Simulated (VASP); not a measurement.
# Cr (Pm-3m) in VASP: notebook, part 2 of 2

VASP 6.6.1. Earlier steps stand in the parts before.

### Step 4. Single point, PBE, collinear spin, ferromagnetic start (12.57 Å³/atom)

This run uses another cell than the first one, of 12.57 Å³/atom.

Input file INCAR:

```
ALGO     = Normal         # electronic algorithm
EDIFF    = 1E-6           # SCF threshold, eV
ENCUT    = 520            # plane-wave cutoff, eV
GGA      = PE             # functional
ISIF     = 2              # what is computed and relaxed
ISMEAR   = -1             # smearing method
ISPIN    = 2              # spin polarisation
LASPH    = True           # aspherical terms in the spheres
LCHARG   = False          # write CHGCAR
LMAXMIX  = 4              # l up to which the mixer works
LORBIT   = 11             # projections on sites
LREAL    = False          # projectors in reciprocal space
LWAVE    = False          # write WAVECAR
MAGMOM   = 3              # initial moments
NBANDS   = 16             # bands
NELM     = 150            # most SCF steps
PREC     = Accurate       # precision mode
SIGMA    = 0.05           # smearing width, eV
```

Input file KPOINTS:

```
k-points
0
Gamma
  16 16 16
```

Input file POSCAR:

```
Cr
1.0
    2.3249643694      0.0000000000      0.0000000000
    0.0000000000      2.3249643694      0.0000000000
    0.0000000000      0.0000000000      2.3249643694
Cr
1
Direct
    0.0000000000      0.0000000000      0.0000000000
```

Potentials or basis: VASP PAW PBE potentials, release 64 (Cr_pv).

Command:

```console
$ cat potpaw_PBE.64/Cr_pv/POTCAR > POTCAR
$ mpirun -np 1 vasp_std > vasp.out
```

OUTCAR:

```text
EDIFF = 1E-6
   ENCUT = 520
   GGA = PE
   ISIF = 2
   ISMEAR = -1
   ISPIN = 2
   LASPH = True
   LORBIT = 11
   LREAL = False
   NELM = 150
   PREC = Accurate

 ion  position               nearest neighbor table
   1  0.000  0.000  0.000-

  LATTYP: Found a simple cubic cell.
 ALAT       =     2.3249643694

  Lattice vectors:

 A1 = (   2.3249643694,   0.0000000000,   0.0000000000)
 A2 = (   0.0000000000,   2.3249643694,   0.0000000000)
 A3 = (   0.0000000000,   0.0000000000,   2.3249643694)

Analysis of symmetry for initial positions (statically):
=====================================================================
 Subroutine PRICEL returns:
 Original cell was already a primitive cell.

 Routine SETGRP: Setting up the symmetry group for a
 simple cubic supercell.

 Subroutine GETGRP returns: Found 48 space group operations
 (whereof 48 operations were pure point group operations)
 out of a pool of 48 trial point group operations.

The static configuration has the point symmetry O_h .

Analysis of symmetry for dynamics (positions and initial velocities):
[... 637 lines left out ...]

 [... further k-points ...]

 spin component 2

 k-point     1 :       0.0000    0.0000    0.0000
  band No.  band energies     occupation
      1     -32.6026      1.00000
      2     -32.6026      1.00000
      3     -32.6026      1.00000
      4       2.4862      1.00000
      5       6.6526      1.00000
      6       6.6526      1.00000
[... 435 lines left out ...]
      5       7.8781      1.00000
      6       8.0140      1.00000
[... 8 lines left out ...]
     15      38.9025      0.00000
     16      39.5467      0.00000

 [... further k-points ...]

------------------------ aborting loop because EDIFF is reached ----------------------------------------

  FORCE on cell =-STRESS in cart. coord.  units (eV):
  Direction    XX          YY          ZZ          XY          YZ          ZX
  --------------------------------------------------------------------------------------
  -------------------------------------------------------------------------------------
  Total        0.3020729      0.3020729      0.3020729     -0.0000000      0.0000000     -0.0000000
  in kB       38.5099987     38.5099987     38.5099987     -0.0000000      0.0000000     -0.0000000
  external PRESSURE =      38.5099987 kB  Pullay stress =       0.0000000 kB

 VOLUME and BASIS-vectors are now :
 -----------------------------------------------------------------------------
  energy-cutoff  :      520.00
  volume of cell :       12.57
      direct lattice vectors                 reciprocal lattice vectors
     2.324964369  0.000000000  0.000000000     0.430114118  0.000000000  0.000000000
     0.000000000  2.324964369  0.000000000     0.000000000  0.430114118  0.000000000
     0.000000000  0.000000000  2.324964369     0.000000000  0.000000000  0.430114118

 POSITION                                       TOTAL-FORCE (eV/Angst)
 -----------------------------------------------------------------------------------
      0.00000      0.00000      0.00000         0.000000      0.000000      0.000000
 -----------------------------------------------------------------------------------
    total drift:                                0.000000      0.000000      0.000000

  FREE ENERGIE OF THE ION-ELECTRON SYSTEM (eV)
  ---------------------------------------------------
  free  energy   TOTEN  =        -8.5039411566 eV

  energy  without entropy=       -8.4928867727  energy(sigma->0) =       -8.49841396

 total charge

# of ion       s       p       d       tot
------------------------------------------
    1        0.450   6.307   4.363  11.119

 magnetization (x)

# of ion       s       p       d       tot
------------------------------------------
    1       -0.000  -0.000   0.000   0.000
```

stdout:

```text
POSCAR found type information on POSCAR Cr
 POSCAR found :  1 types and       1 ions
 scaLAPACK will be used
 LDA part: xc-table for (Slater+PW92), standard interpolation
 POSCAR, INCAR and KPOINTS ok, starting setup
 FFT: planning ... GRIDC
 FFT: planning ... GRID_SOFT
 FFT: planning ... GRID
 WAVECAR not read
 entering main loop
```

Wall time 75 s (1 thread of Intel Xeon 8259CL, shared host); peak memory 0.16 GiB.

What came out:

- Free energy: -8.5039 eV
- Pressure: 3.9 GPa
- Band gap on the k mesh: zero (filled and empty bands overlap)
- Net moment: 0.00 μB per cell
- Valence electrons inside the program's atomic spheres: Cr 11.12

Caveat: the cell stands under pressure; the moments typed at the start vanished in this run.

### Step 5. Single point, PBE, collinear spin, ferromagnetic start

This run uses another cell than the first one, of 12.82 Å³/atom.

Input file INCAR:

```
ALGO = Normal ; EDIFF = 1E-6
ENCUT = 520 ; GGA = PE
ISIF = 2 ; ISMEAR = -1
ISPIN = 2 ; LASPH = T
LCHARG = F ; LMAXMIX = 4
LORBIT = 11 ; LREAL = F
LWAVE = F ; MAGMOM = 3
NBANDS = 16 ; NELM = 150
PREC = Accurate ; SIGMA = 0.05
```

KPOINTS is that of step 4.

Input file POSCAR:

```
Cr
1.0
    2.3406740647      0.0000000000      0.0000000000
    0.0000000000      2.3406740647      0.0000000000
    0.0000000000      0.0000000000      2.3406740647
Cr
1
Direct
    0.0000000000      0.0000000000      0.0000000000
```

Command:

```console
$ cat potpaw_PBE.64/Cr_pv/POTCAR > POTCAR
$ mpirun -np 1 vasp_std > vasp.out
```

Run time: 85 s. Hardware: 1 thread of Intel Xeon 8259CL, shared host; peak memory 0.16 GiB.

It converged, with:

* Free energy: -8.5069 eV
* Pressure: -0.2 GPa
* Band gap on the k mesh: zero (filled and empty bands overlap)
* Net moment: 0.00 μB per cell
* Valence electrons inside the program's atomic spheres: Cr 11.08

Levels at points of the mesh, in eV from the Fermi level:
Spin up:
```csv
k point,band 3,band 4,band 5,band 6,band 7,band 8,band 9,band 10
"(0.00, 0.00, 0.00)",-42.52,-7.33,-3.15,-3.15,2.47,2.47,2.47,7.53
"(0.50, 0.00, 0.00)",-42.43,-3.08,-2.39,-0.67,0.52,0.52,2.64,7.24
"(0.50, 0.50, 0.00)",-42.34,-4.51,-1.66,0.94,0.94,3.73,6.19,6.19
"(0.50, 0.50, 0.50)",-43.25,-2.89,-2.89,-2.89,3.83,3.83,7.53,11.17
```
Spin down:
```csv
k point,band 2,band 3,band 4,band 5,band 6,band 7,band 8,band 9,band 10,band 11
"(0.00, 0.00, 0.00)",-42.52,-42.52,-7.33,-3.15,-3.15,2.47,2.47,2.47,7.53,19.59
"(0.50, 0.00, 0.00)",-42.43,-42.43,-3.08,-2.39,-0.67,0.52,0.52,2.64,7.24,7.56
"(0.50, 0.50, 0.00)",-43.39,-42.34,-4.51,-1.66,0.94,0.94,3.73,6.19,6.19,7.53
"(0.50, 0.50, 0.50)",-43.25,-43.25,-2.89,-2.89,-2.89,3.83,3.83,7.53,11.17,14.05
```

Caveat: the moments typed at the start vanished in this run.

### Step 6. Single point, PBE, collinear spin, ferromagnetic start (13.08 Å³/atom)

This run uses another cell than the first one, of 13.08 Å³/atom.

Input file INCAR:

```
ALGO = Normal
EDIFF = 1E-7
ENCUT = 520
GGA = PE
ISIF = 2
ISMEAR = -1
ISPIN = 2
LASPH = True
LCHARG = True
LELF = True
LMAXMIX = 4
LORBIT = 11
LREAL = False
LVHAR = True
LWAVE = False
MAGMOM = 3
NBANDS = 16
NELM = 150
PREC = Accurate
SIGMA = 0.05
```

KPOINTS is that of step 5.

Input file POSCAR:

```
Cr
1.0
    2.3561756692      0.0000000000      0.0000000000
    0.0000000000      2.3561756692      0.0000000000
    0.0000000000      0.0000000000      2.3561756692
Cr
1
Direct
    0.0000000000      0.0000000000      0.0000000000
```

Potentials or basis: VASP PAW PBE potentials, release 64 (Cr_pv).

Command:

```console
$ cat potpaw_PBE.64/Cr_pv/POTCAR > POTCAR
$ mpirun -np 1 vasp_std > vasp.out
```

Run time: 99 s. Hardware: 1 thread of Intel Xeon 8259CL, shared host; peak memory 0.16 GiB.

It converged, with:

* Free energy: -8.5038 eV
* Pressure: -3.8 GPa
* Band gap on the k mesh: zero (filled and empty bands overlap)
* Net moment: 0.00 μB per cell
* Valence electrons inside the program's atomic spheres: Cr 11.04

Levels at points of the mesh, in eV from the Fermi level:
Spin up:
```
           k point  band 4  band 5  band 6  band 7  band 8  band 9
(0.00, 0.00, 0.00)   -7.26   -3.07   -3.07    2.40    2.40    2.40
(0.50, 0.00, 0.00)   -3.05   -2.33   -0.68    0.51    0.51    2.57
(0.50, 0.50, 0.00)   -4.38   -1.64    0.92    0.92    3.62    6.07
(0.50, 0.50, 0.50)   -2.81   -2.81   -2.81    3.73    3.73    7.51
```
Spin down:
```
           k point  band 4  band 5  band 6  band 7  band 8  band 9
(0.00, 0.00, 0.00)   -7.26   -3.07   -3.07    2.40    2.40    2.40
(0.50, 0.00, 0.00)   -3.05   -2.33   -0.68    0.51    0.51    2.57
(0.50, 0.50, 0.00)   -4.38   -1.64    0.92    0.92    3.62    6.07
(0.50, 0.50, 0.50)   -2.81   -2.81   -2.81    3.73    3.73    7.51
```

Caveat: the cell stands under tension; the moments typed at the start vanished in this run.
